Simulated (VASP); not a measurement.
# Al (Fm-3m) in VASP: relaxation of cell and atoms with PBE

Aim: the relaxation of cell and atoms of Al with PBE.

Everything below comes from runs of VASP 6.6.1. Logs are shortened: lines on timing, memory, paths and dates and some standing lists are left out, and cuts for length are marked.

**1. The cell of the first run**

It takes space group Fm-3m (No. 225, cubic). Conventional cell: a = 4.039 Å, b = 4.039 Å, c = 4.039 Å, α = 90.00°, β = 90.00°, γ = 90.00°. Al (site symmetry m-3m) has 12 Al at 2.86 Å within 3.8 Å.

**2. Relaxation of cell and atoms, PBE**

INCAR

```
  PREC = Accurate
  ENCUT = 500
  EDIFF = 1E-7
  ISMEAR = 0
  SIGMA = 0.1
  LREAL = F
  LASPH = T
  NELM = 120
  ALGO = Normal
  ISIF = 3
  LWAVE = F
  LCHARG = F
  GGA = PE
  IBRION = 2
  NSW = 100
  EDIFFG = -0.002
  GGA_COMPAT = F
  NELMIN = 4
```

KPOINTS

```
regular mesh
0
Gamma
  18 18 18
```

POSCAR

```
Al
1.0
    0.0000000000      2.0194648500      2.0194648500
    2.0194648500      0.0000000000      2.0194648500
    2.0194648500      2.0194648500      0.0000000000
Al
1
Direct
    0.0000000000      0.0000000000      0.0000000000
```

Potentials or basis: VASP PAW PBE potentials, release 64 (Al).

Launch:

```sh
$ cat potpaw_PBE.64/Al/POTCAR > POTCAR
$ mpirun -np 1 vasp_std > vasp.out
```

OUTCAR:

```text
PREC = Accurate
   ENCUT = 500
   EDIFF = 1E-7
   ISMEAR = 0
   LREAL = F
   LASPH = T
   NELM = 120
   ISIF = 3
   GGA = PE
   IBRION = 2
   NSW = 100
   EDIFFG = -0.002
   NELMIN = 4

 ion  position               nearest neighbor table
   1  0.000  0.000  0.000-

  LATTYP: Found a face centered cubic cell.
 ALAT       =     4.0389297000

  Lattice vectors:

 A1 = (   0.0000000000,   2.0194648500,   2.0194648500)
 A2 = (   2.0194648500,   0.0000000000,   2.0194648500)
 A3 = (   2.0194648500,   2.0194648500,   0.0000000000)

Analysis of symmetry for initial positions (statically):
=====================================================================
 Subroutine PRICEL returns:
 Original cell was already a primitive cell.

 Routine SETGRP: Setting up the symmetry group for a
 face centered cubic supercell.

 Subroutine GETGRP returns: Found 48 space group operations
 (whereof 48 operations were pure point group operations)
 out of a pool of 48 trial point group operations.

The static configuration has the point symmetry O_h .

Analysis of symmetry for dynamics (positions and initial velocities):
=====================================================================
 Subroutine PRICEL returns:
 Original cell was already a primitive cell.

 Routine SETGRP: Setting up the symmetry group for a
 face centered cubic supercell.

 Subroutine GETGRP returns: Found 48 space group operations
 (whereof 48 operations were pure point group operations)
 out of a pool of 48 trial point group operations.

The dynamic configuration has the point symmetry O_h .

 Subroutine INISYM returns: Found 48 space group operations
 (whereof 48 operations are pure point group operations),
 and found     1 'primitive' translations

----------------------------------------------------------------------------------------

                                     Primitive cell

  volume of cell :      16.4717

  direct lattice vectors                    reciprocal lattice vectors
     0.000000000  2.019464850  2.019464850    -0.247590346  0.247590346  0.247590346
     2.019464850  0.000000000  2.019464850     0.247590346 -0.247590346  0.247590346
     2.019464850  2.019464850  0.000000000     0.247590346  0.247590346 -0.247590346

  length of vectors
     2.855954580  2.855954580  2.855954580     0.428839058  0.428839058  0.428839058

  position of ions in fractional coordinates (direct lattice)
     0.000000000  0.000000000  0.000000000

  ion indices of the primitive-cell ions
   primitive index   ion index
                 1           1

----------------------------------------------------------------------------------------

 KPOINTS: regular mesh

Automatic generation of k-mesh.
 Grid dimensions read from file:
 generate k-points for:   18   18   18

 Generating k-lattice:

  Cartesian coordinates                     Fractional coordinates (reciprocal lattice)
    -0.013755019  0.013755019  0.013755019     0.055555556  0.000000000  0.000000000
     0.013755019 -0.013755019  0.013755019     0.000000000  0.055555556  0.000000000
     0.013755019  0.013755019 -0.013755019     0.000000000  0.000000000  0.055555556

  Length of vectors
     0.023824392  0.023824392  0.023824392

  Shift w.r.t. Gamma in fractional coordinates (k-lattice)
     0.000000000  0.000000000  0.000000000

 Subroutine IBZKPT returns following result:
 ===========================================

 Found    195 irreducible k-points:

 Following reciprocal coordinates:
            Coordinates               Weight
  0.000000  0.000000  0.000000      1.000000
  0.055556  0.000000  0.000000      8.000000
[... 41 lines left out ...]
   EDIFF  = 0.1E-06   stopping-criterion for ELM
   LREAL  =      F    real-space projection
   EDIFFG = -.2E-02   stopping-criterion for IOM
   NSW    =    100    number of steps for IOM
   IBRION =      2    ionic relax: 0-MD 1-quasi-New 2-CG
   NFREE  =      1    steps in history (QN), initial steepest desc. (CG)
   ISIF   =      3    stress and relaxation
   ISYM   =      2    0-nonsym 1-usesym 2-fastsym
   POTIM  = 0.5000    time-step for ionic-motion
   TEBEG  =    0.0;   TEEND  =   0.0 temperature during run
   PSTRESS=    0.0 pullay stress
   NELECT =       3.0000    total number of electrons
   NUPDOWN=      -1.0000    fix difference up-down
   EMIN   =  10.00;   EMAX   =-10.00  energy-range for DOS
   EFERMI =   0.00;   METHOD = LEGACY
   ISMEAR =     0;   SIGMA  =   0.10  broadening in eV -4-tet -1-fermi 0-gaus
   EFERMI_NEDOS =   21; number of points for ismear=-14 and -15
   IALGO  =     38    algorithm
   IMIX   =      4    mixing-type and parameters
     AMIX     =   0.40;   BMIX     =  1.00
     AMIX_MAG =   1.60;   BMIX_MAG =  1.00
  volume/ion in A,a.u.               =      16.47       111.16
  Fermi-wavevector in a.u.,A,eV,Ry     =   0.927974  1.753616 11.716453  0.861135
  Thomas-Fermi vector in A             =   2.054101
   LORBIT       =      0    0 simple, 1 ext, 2 COOP (PROOUT), +10 PAW based schemes
   GGA     = PE    functional components
   LHFCALC =     F    Hartree Fock is set to
   AEXX    =    0.0000 exact exchange contribution
   IVDW    =     0    specifies the selected vdW correction
   LEPSILON=     F    determine dielectric tensor
   LRPA    =     F    only Hartree local field effects (RPA)
 conjugate gradient relaxation of ions
 non-spin polarized calculation
 Gauss-broadening in eV      SIGMA  =   0.10
  energy-cutoff  :      500.00
  volume of cell :       16.47
 maximum number of plane-waves:       444
 NGX is ok and might be reduce to    24

--------------------------------------- Ionic step        1  -------------------------------------------

 number of electron       3.0000000 magnetization

 Free energy of the ion-electron system (eV)
  ---------------------------------------------------
  ext. energy  EPLUGINS =         0.00000000
  ---------------------------------------------------
  free energy    TOTEN  =        -3.74451643 eV

  energy without entropy =       -3.74158094  energy(sigma->0) =       -3.74304868

------------------------ aborting loop because EDIFF is reached ----------------------------------------

  FORCE on cell =-STRESS in cart. coord.  units (eV):
  Direction    XX          YY          ZZ          XY          YZ          ZX
  --------------------------------------------------------------------------------------
  -------------------------------------------------------------------------------------
  Total        0.0101249      0.0101249      0.0101249     -0.0000000     -0.0000000     -0.0000000
  in kB        0.9848360      0.9848360      0.9848360     -0.0000000     -0.0000000     -0.0000000
  external PRESSURE =       0.9848360 kB  Pullay stress =       0.0000000 kB

 VOLUME and BASIS-vectors are now :
 -----------------------------------------------------------------------------
  energy-cutoff  :      500.00
  volume of cell :       16.47
      direct lattice vectors                 reciprocal lattice vectors
     0.000000000  2.019464850  2.019464850    -0.247590346  0.247590346  0.247590346
     2.019464850  0.000000000  2.019464850     0.247590346 -0.247590346  0.247590346
     2.019464850  2.019464850  0.000000000     0.247590346  0.247590346 -0.247590346

 POSITION                                       TOTAL-FORCE (eV/Angst)
 -----------------------------------------------------------------------------------
      0.00000      0.00000      0.00000         0.000000      0.000000      0.000000
 -----------------------------------------------------------------------------------
    total drift:                                0.000000     -0.000000     -0.000000

  FREE ENERGIE OF THE ION-ELECTRON SYSTEM (eV)
  ---------------------------------------------------
  free  energy   TOTEN  =        -3.7445164286 eV

  energy  without entropy=       -3.7415809404  energy(sigma->0) =       -3.74304868

--------------------------------------- Ionic step        2  -------------------------------------------

 number of electron       3.0000000 magnetization

 Free energy of the ion-electron system (eV)
  ---------------------------------------------------
  ext. energy  EPLUGINS =         0.00000000
  ---------------------------------------------------
  free energy    TOTEN  =        -3.74452244 eV

  energy without entropy =       -3.74159633  energy(sigma->0) =       -3.74305939

 E-fermi :   7.9941     XC(G=0): -10.1974

 val. band max:        7.9875584845   @ k =  -0.2778   0.2778   0.0556
 cond. band min:       7.9947244067   @ k =  -0.2778   0.5000   0.2222
 fundamental gap:      0.0071659221
 Fermi energy:         7.9940580193

 k-point     1 :       0.0000    0.0000    0.0000
  band No.  band energies     occupation
      1      -3.1333      2.00000
      2      20.6236      0.00000
      3      20.6236      0.00000
      4      20.6236      0.00000
      5      22.1173      0.00000
[... 177 lines left out ...]
 k-point    24 :      -0.2222    0.0556    0.0000
  band No.  band energies     occupation
      1      -1.4918      2.00000
      2      11.8443      0.00000
      3      17.2892      0.00000
      4      20.1412      0.00000
      5      21.8870      0.00000

 [... further k-points ...]

------------------------ aborting loop because EDIFF is reached ----------------------------------------

  FORCE on cell =-STRESS in cart. coord.  units (eV):
  Direction    XX          YY          ZZ          XY          YZ          ZX
  --------------------------------------------------------------------------------------
  -------------------------------------------------------------------------------------
  Total       -0.0014166     -0.0014166     -0.0014166      0.0000000      0.0000000      0.0000000
  in kB       -0.1375921     -0.1375921     -0.1375921      0.0000000      0.0000000      0.0000000
  external PRESSURE =      -0.1375921 kB  Pullay stress =       0.0000000 kB

 VOLUME and BASIS-vectors are now :
 -----------------------------------------------------------------------------
  energy-cutoff  :      500.00
  volume of cell :       16.50
      direct lattice vectors                 reciprocal lattice vectors
    -0.000000000  2.020451265  2.020451265    -0.247469468  0.247469468  0.247469468
     2.020451265 -0.000000000  2.020451265     0.247469468 -0.247469468  0.247469468
     2.020451265  2.020451265  0.000000000     0.247469468  0.247469468 -0.247469468

 POSITION                                       TOTAL-FORCE (eV/Angst)
 -----------------------------------------------------------------------------------
      2.02045      2.02045      0.00000         0.000000      0.000000     -0.000000
 -----------------------------------------------------------------------------------
    total drift:                               -0.000000     -0.000000     -0.000000

  FREE ENERGIE OF THE ION-ELECTRON SYSTEM (eV)
  ---------------------------------------------------
  free  energy   TOTEN  =        -3.7445224443 eV

  energy  without entropy=       -3.7415963297  energy(sigma->0) =       -3.74305939

 reached required accuracy - stopping structural energy minimisation
```

Run time: 12 s. Hardware: 1 thread of Intel Xeon 8481C, shared host; peak memory 0.14 GiB.

What came out:

```yaml
Free_energy: -3.7445 eV
Relaxed_volume: 16.50 Å³/atom
Relaxed_cell: a = 2.857 Å, b = 2.857 Å, c = 2.857 Å, α = 60.00°, β = 60.00°, γ = 60.00°
Space_group_after_relaxing_to_0.1_Å: Fm-3m (No. 225)
Energy_gained_by_relaxing: 0.0 meV/atom
Ionic_steps: 2
Pressure_after_relaxing: 0.0 GPa
Band_gap_on_the_k_mesh: zero (an odd number of electrons rules out a gap without spin polarisation)
```

Final structure:
```
CELL_PARAMETERS angstrom
0.00000 2.02045 2.02045
2.02045 0.00000 2.02045
2.02045 2.02045 0.00000
ATOMIC_POSITIONS crystal
Al 0.00000 0.00000 0.00000
```

Levels at points of the mesh, in eV from the Fermi level:
```tsv
k point	band 1	band 2	band 3	band 4	band 5
(0.00, 0.00, 0.00)	-11.13	12.63	12.63	12.63	14.12
(0.50, 0.00, 0.00)	-4.59	-4.37	11.42	11.42	11.47
(0.50, 0.50, 0.00)	-2.92	-1.59	5.27	5.60	5.60
```
